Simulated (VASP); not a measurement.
# Al2Cu (P1) in VASP: relaxation of cell and atoms with PBE

Aim: the relaxation of cell and atoms of Al2Cu with PBE.

All numbers are computed with VASP 6.6.1; they aren't measurements. Logs are shortened: lines on timing, memory, paths and dates and some standing lists are left out, and cuts for length are marked.

### 1 The cell of the first run

The typed cell holds 24 atoms: a = 8.178 Å, b = 8.178 Å, c = 8.178 Å, α = 90.01°, β = 120.00°, γ = 120.00°.

### 2 Relaxation of cell and atoms, PBE

INCAR reads:

```
ALGO     = Fast           # electronic algorithm
EDIFF    = 1E-7           # SCF threshold, eV
EDIFFG   = -0.04          # ionic threshold
ENCUT    = 600            # plane-wave cutoff, eV
GGA      = PE             # functional
IBRION   = 2              # ionic algorithm
ISIF     = 3              # what is computed and relaxed
ISMEAR   = 0              # smearing method
ISYM     = 0            
LASPH    = T              # aspherical terms in the spheres
LCHARG   = F              # write CHGCAR
LREAL    = Auto         
LWAVE    = F              # write WAVECAR
NELM     = 100            # most SCF steps
NSW      = 70             # ionic steps
PREC     = Accurate       # precision mode
SIGMA    = 0.1            # smearing width, eV
```

KPOINTS reads:

```
Automatic mesh
0
Gamma
  2 2 2
  0.5 0.5 0.5
```

POSCAR reads:

```
Al2Cu
1.0
   -4.0892560448     -4.0892560448      5.7824626420
   -4.0892560448      4.0892560448     -5.7824626420
    4.0892560448     -4.0892560448     -5.7824626420
Al Cu
16 8
Direct
    0.2474171045      0.3778027146      0.1271893527
    0.7468254589      0.3754941045      0.1242860967
    0.2500717133      0.8764876363      0.1244460307
    0.7514445009      0.8758218994      0.1293584673
    0.2501878826      0.3769958701      0.6292204928
    0.7517828435      0.3754614086      0.6258335333
    0.2514598457      0.8756418316      0.6256918127
    0.7552795422      0.8787584340      0.6324666468
    0.2511458311      0.1238578198      0.3720251728
    0.7471008253      0.1205876433      0.3753553936
    0.2512785969      0.6256219603      0.3788328025
    0.7488978443      0.6221302543      0.3772219642
    0.2479983153      0.1263308721      0.8718076621
    0.7547628364      0.1281874625      0.8732636860
    0.2482321292      0.6217913486      0.8727421751
    0.4945790792      0.7463382034      0.2467951515
    0.7502667785      0.6279252218      0.8760043495
    0.4994518259      0.2495097916      0.2500472661
    0.0085862298      0.2571372453      0.2541197519
    0.9978095083      0.7483189443      0.2524076679
    0.4984575235      0.2486985345      0.7504959020
    0.9984736064      0.2437558023      0.7502582282
    0.4989427481      0.7468853077      0.7478863246
    0.9952892950      0.7496863976      0.7479737533
```

Potentials or basis: VASP PAW PBE potentials, release 64 (Al, Cu).

Launch:

```console
> cat potpaw_PBE.64/Al/POTCAR potpaw_PBE.64/Cu/POTCAR > POTCAR
> mpirun -np 1 vasp_std > vasp.out
```

OUTCAR:

```text
EDIFF = 1E-7
   EDIFFG = -0.04
   ENCUT = 600
   GGA = PE
   IBRION = 2
   ISIF = 3
   ISMEAR = 0
   ISYM = 0
   LASPH = T
   LREAL = Auto
   NELM = 100
   NSW = 70
   PREC = Accurate

 ion  position               nearest neighbor table
   1  0.247  0.378  0.127-  19 2.44  16 2.46  22 2.52  18 2.54  14 2.85  11 2.87  15 2.88   9 2.89
                            12 2.90  13 2.93
   2  0.747  0.375  0.124-  20 2.49  18 2.49  21 2.50  19 2.54  12 2.88  13 2.88  17 2.90  11 2.92
                            10 2.93  14 2.93
   3  0.250  0.876  0.124-  18 2.49  16 2.50  24 2.51  20 2.54   9 2.86  10 2.87  17 2.89  13 2.91
                            15 2.92  11 2.92
   4  0.751  0.876  0.129-  20 2.50  16 2.50  19 2.55  23 2.55  10 2.86   9 2.89  17 2.89  12 2.90
                            15 2.91  14 2.94
   5  0.250  0.377  0.629-  23 2.47  22 2.49  19 2.51  21 2.51  15 2.84  13 2.85  11 2.89  17 2.89
                            10 2.91   9 2.96
   6  0.752  0.375  0.626-  24 2.50  18 2.51  21 2.52  22 2.53  14 2.86  12 2.86  15 2.87  10 2.90
                             9 2.90  17 2.92
   7  0.251  0.876  0.626-  21 2.49  20 2.49  23 2.51  24 2.53  11 2.87  13 2.89  15 2.90   9 2.90
                            12 2.91  14 2.91
   8  0.755  0.879  0.632-  22 2.44  24 2.47  23 2.48  16 2.58  14 2.84  13 2.85  17 2.86  10 2.89
                            11 2.91  12 2.92
   9  0.251  0.124  0.372-  18 2.47  20 2.51  19 2.51  21 2.53   3 2.86   1 2.89   4 2.89   6 2.90
[... 27 lines left out ...]
  23  0.499  0.747  0.748-  11 2.46   5 2.47  17 2.47   8 2.48  15 2.51   7 2.51  14 2.55   4 2.55

  24  0.995  0.750  0.748-   8 2.47  12 2.48  17 2.49   6 2.50   3 2.51  13 2.52   7 2.53  15 2.54

IMPORTANT INFORMATION: All symmetrisations will be switched off!
NOSYMM: (Re-)initialisation of all symmetry stuff for point group C_1.

----------------------------------------------------------------------------------------

                                     Primitive cell

  volume of cell :     386.7777

  direct lattice vectors                    reciprocal lattice vectors
    -4.089256045 -4.089256045  5.782462642    -0.122271629 -0.122271629  0.000000000
    -4.089256045  4.089256045 -5.782462642    -0.122271629  0.000000000 -0.086468349
     4.089256045 -4.089256045 -5.782462642     0.000000000 -0.122271629 -0.086468349

  length of vectors
     8.178074603  8.178074603  8.178074603     0.172918197  0.149756892  0.149756892

  position of ions in fractional coordinates (direct lattice)
     0.247417105  0.377802715  0.127189353
     0.746825459  0.375494104  0.124286097
     0.250071713  0.876487636  0.124446031
     0.751444501  0.875821899  0.129358467
     0.250187883  0.376995870  0.629220493
     0.751782844  0.375461409  0.625833533
[... 16 lines left out ...]
     0.498942748  0.746885308  0.747886325
     0.995289295  0.749686398  0.747973753

  ion indices of the primitive-cell ions
   primitive index   ion index
                 1           1
[... 104 lines left out ...]
   LRPA    =     F    only Hartree local field effects (RPA)
 conjugate gradient relaxation of ions
 non-spin polarized calculation
 RMM-DIIS sequential band-by-band and
 Gauss-broadening in eV      SIGMA  =   0.10
  energy-cutoff  :      600.00
  volume of cell :      386.78
 maximum number of plane-waves:     12935
 NGX is ok and might be reduce to    70

--------------------------------------- Ionic step        1  -------------------------------------------

 number of electron     135.9999994 magnetization

 Free energy of the ion-electron system (eV)
  ---------------------------------------------------
  ext. energy  EPLUGINS =         0.00000000
  ---------------------------------------------------
  free energy    TOTEN  =       -91.49956177 eV

  energy without entropy =      -91.42774292  energy(sigma->0) =      -91.46365235

------------------------ aborting loop because EDIFF is reached ----------------------------------------

  FORCE on cell =-STRESS in cart. coord.  units (eV):
  Direction    XX          YY          ZZ          XY          YZ          ZX
  --------------------------------------------------------------------------------------
  -------------------------------------------------------------------------------------
  Total        7.1950407      3.4573071      7.9732892     -0.1593834     -0.4024357      0.1877577
  in kB       29.8045384     14.3214536     33.0283337     -0.6602253     -1.6670384      0.7777623
  external PRESSURE =      25.7181085 kB  Pullay stress =       0.0000000 kB
[... 155 lines left out ...]
  FREE ENERGIE OF THE ION-ELECTRON SYSTEM (eV)
  ---------------------------------------------------
  free  energy   TOTEN  =       -92.0222758370 eV

  energy  without entropy=      -91.9600294428  energy(sigma->0) =      -91.99115264

[... ionic steps 4 to 15 ...]

--------------------------------------- Ionic step       16  -------------------------------------------

 number of electron     136.0000001 magnetization

------------------------ aborting loop because EDIFF is reached ----------------------------------------
[... 111 lines left out ...]
--------------------------------------- Ionic step       18  -------------------------------------------

 number of electron     136.0000003 magnetization

 Free energy of the ion-electron system (eV)
  ---------------------------------------------------
  ext. energy  EPLUGINS =         0.00000000
  ---------------------------------------------------
  free energy    TOTEN  =       -92.77944565 eV

  energy without entropy =      -92.77044433  energy(sigma->0) =      -92.77494499

 E-fermi :   6.7543     XC(G=0): -10.3055

 val. band max:        6.6275161895   @ k =   0.2500  -0.2500   0.2500
 cond. band min:       6.8673867707   @ k =  -0.2500  -0.2500   0.2500
 fundamental gap:      0.2398705812
 Fermi energy:         6.7543100866

 k-point     1 :       0.2500    0.2500    0.2500
  band No.  band energies     occupation
      1      -2.0829      2.00000
      2      -2.0692      2.00000
      3      -1.9919      2.00000
      4      -1.8411      2.00000
      5      -0.3545      2.00000
      6      -0.3271      2.00000
[... 321 lines left out ...]
     79       9.2190      0.00000
     80       9.3074      0.00000
 [bands above 80 left out]

------------------------ aborting loop because EDIFF is reached ----------------------------------------

  FORCE on cell =-STRESS in cart. coord.  units (eV):
  Direction    XX          YY          ZZ          XY          YZ          ZX
  --------------------------------------------------------------------------------------
  -------------------------------------------------------------------------------------
  Total        0.0254301     -0.0426835      0.0968565      0.0049313      0.0166218     -0.0810589
  in kB        0.1028640     -0.1726532      0.3917811      0.0199470      0.0672345     -0.3278801
  external PRESSURE =       0.1073306 kB  Pullay stress =       0.0000000 kB
[... 39 lines left out ...]
  FREE ENERGIE OF THE ION-ELECTRON SYSTEM (eV)
  ---------------------------------------------------
  free  energy   TOTEN  =       -92.7794456533 eV

  energy  without entropy=      -92.7704443257  energy(sigma->0) =      -92.77494499

 reached required accuracy - stopping structural energy minimisation
```

OSZICAR:

```text
N       E                     dE             d eps       ncg     rms          rms(c)
DAV:   1     0.107896012015E+04    0.10790E+04   -0.57477E+04   648   0.207E+03
DAV:   2     0.330648292463E+02   -0.10459E+04   -0.10241E+04   648   0.444E+02
DAV:   3    -0.998138271420E+02   -0.13288E+03   -0.12278E+03   820   0.188E+02
[... 282 lines left out ...]
RMM:   6    -0.927794440118E+02   -0.65459E-05   -0.79652E-05   827   0.385E-02    0.892E-03
RMM:   7    -0.927794449408E+02   -0.92902E-06   -0.12492E-05   826   0.173E-02    0.618E-03
RMM:   8    -0.927794452816E+02   -0.34080E-06   -0.25063E-06   690   0.896E-03    0.389E-03
RMM:   9    -0.927794456984E+02   -0.41679E-06   -0.98243E-07   615   0.750E-03    0.180E-03
RMM:  10    -0.927794456533E+02    0.45058E-07   -0.42407E-07   497   0.494E-03
  18 F= -.92779446E+02 E0= -.92774945E+02  d E =-.131659E-02
```

CONTCAR:

```text
Al2Cu
   1.00000000000000
    -4.0293914318392385   -3.9676768380664558    6.2006342712336791
    -4.0239920444345136    3.9677544091529908   -6.1953022099995225
     4.0295064323359213   -3.9681190546235201   -6.2000067844176430
  Al              Cu
    16     8
Direct
     0.2412907134064341    0.3586814750816861    0.1178603231310228
     0.7478272030548200    0.3848842026364471    0.1138130048266266
     0.2167116814562324    0.8744995645228610    0.1131054160249717
     0.7587968078275646    0.8713846613440746    0.1133755559019758
     0.2718314036506319    0.3850185009375858    0.6378979357404979
     0.7473586447724362    0.3786495552710497    0.6317830101945945
[... 16 lines left out ...]
     0.4959406316363949    0.7527411499325067    0.7504621060351765
     0.0009792851698125    0.7478479535732677    0.7472226620488333

  0.00000000E+00  0.00000000E+00  0.00000000E+00
  0.00000000E+00  0.00000000E+00  0.00000000E+00
  0.00000000E+00  0.00000000E+00  0.00000000E+00
  0.00000000E+00  0.00000000E+00  0.00000000E+00
  0.00000000E+00  0.00000000E+00  0.00000000E+00
  0.00000000E+00  0.00000000E+00  0.00000000E+00
[... 16 lines left out ...]
  0.00000000E+00  0.00000000E+00  0.00000000E+00
  0.00000000E+00  0.00000000E+00  0.00000000E+00
```

Wall time 1.8 h (1 thread of AMD EPYC 7R13 (Zen 3), shared host); peak memory 0.8 GiB.

What came out:

```
Free energy                           : -92.7794 eV
Relaxed volume                        : 16.50 Å³/atom
Relaxed cell                          : a = 8.392 Å, b = 8.386 Å, c = 8.392 Å, α = 84.74°, β = 123.56°, γ = 122.63°
Space group after relaxing (to 0.1 Å) : Cm (No. 8)
Energy gained by relaxing             : 53.3 meV/atom
Ionic steps                           : 18
Pressure after relaxing               : 0.0 GPa
Largest force after relaxing          : 0.037 eV/Å
Band gap on the k mesh                : zero (bands 68 and 69 overlap by 0.91 eV)
```

Forces in eV/Å, atoms in the order of the input:
```
Al  -0.009 -0.001 -0.023
Al   0.000  0.021  0.005
Al   0.008  0.010 -0.008
Al  -0.010 -0.001 -0.007
Al   0.000 -0.019  0.006
Al   0.026  0.001  0.025
Al  -0.007  0.004 -0.007
Al   0.003 -0.019 -0.009
Al   0.000 -0.005  0.001
Al  -0.031 -0.001 -0.020
Al  -0.002  0.001 -0.009
Al   0.001 -0.005  0.005
Al  -0.011  0.003  0.032
Al  -0.003  0.007  0.001
Al   0.000 -0.002 -0.001
Al  -0.012  0.000 -0.004
Cu   0.014  0.002 -0.002
Cu   0.000  0.014  0.003
Cu  -0.006  0.004  0.002
Cu   0.006 -0.002 -0.005
Cu  -0.012 -0.001 -0.002
Cu   0.003 -0.017  0.010
Cu   0.010  0.005  0.001
Cu   0.032 -0.001  0.006
```

The path:
| step | energy change (eV) | largest force (eV/Å) | pressure (GPa) | volume (Å³) |
| --- | --- | --- | --- | --- |
| 1 | 0.0000 | 1.3107 | 2.57 | 386.78 |
| 2 | -0.4868 | 0.6637 | -1.01 | 401.43 |
| 3 | -0.5227 | 0.5069 | -2.10 | 406.81 |
| 4 | -0.7599 | 0.3424 | -0.68 | 398.43 |
| 5 | -0.8301 | 0.4082 | 1.93 | 388.18 |
| 6 | -0.8418 | 0.3589 | 1.02 | 391.24 |
| 7 | -1.0462 | 0.4009 | 1.29 | 390.86 |
| 8 | -0.6890 | 0.6940 | 2.61 | 388.57 |
| 9 | -1.1382 | 0.4513 | 1.51 | 390.37 |
| 10 | -1.2322 | 0.2478 | -0.89 | 400.47 |
| 11 | -1.2330 | 0.2650 | -0.66 | 399.55 |
| 12 | -1.2645 | 0.1461 | -0.14 | 397.04 |
| 13 | -1.2696 | 0.0878 | 0.17 | 395.60 |
| 14 | -1.2760 | 0.0691 | -0.03 | 396.36 |
| 15 | -1.2768 | 0.0618 | -0.13 | 396.75 |
| 16 | -1.2785 | 0.0462 | 0.07 | 395.89 |
| 17 | -1.2786 | 0.0468 | 0.10 | 395.70 |
| 18 | -1.2799 | 0.0366 | 0.01 | 396.09 |

Final structure:
```
Al Cu
1.0
    -4.02939   -3.96768    6.20063
    -4.02399    3.96775   -6.19530
     4.02951   -3.96812   -6.20001
Al Cu
16 8
Direct
  0.24129 0.35868 0.11786
  0.74783 0.38488 0.11381
  0.21671 0.87450 0.11311
  0.75880 0.87138 0.11338
  0.27183 0.38502 0.63790
  0.74736 0.37865 0.63178
  0.25199 0.88026 0.62901
  0.76142 0.87430 0.65764
  0.25232 0.12591 0.37806
  0.76447 0.14813 0.38414
  0.23988 0.62340 0.38426
  0.75634 0.61211 0.37410
  0.25245 0.12278 0.87082
  0.74854 0.12595 0.87439
  0.23817 0.61188 0.85571
  0.50264 0.75510 0.25230
  0.74854 0.62257 0.87466
  0.49770 0.24655 0.24871
  0.00060 0.25096 0.25130
  0.00285 0.75248 0.25750
  0.49892 0.24663 0.74829
  0.99817 0.24651 0.74931
  0.49594 0.75274 0.75046
  0.00098 0.74785 0.74722
```

Caveat: the k points lie up to 0.47 Å⁻¹ apart in the final cell, too coarse for converged energies and pressures of a metal.

The gap in the log of VASP goes by the Fermi energy; the results here count the filled bands.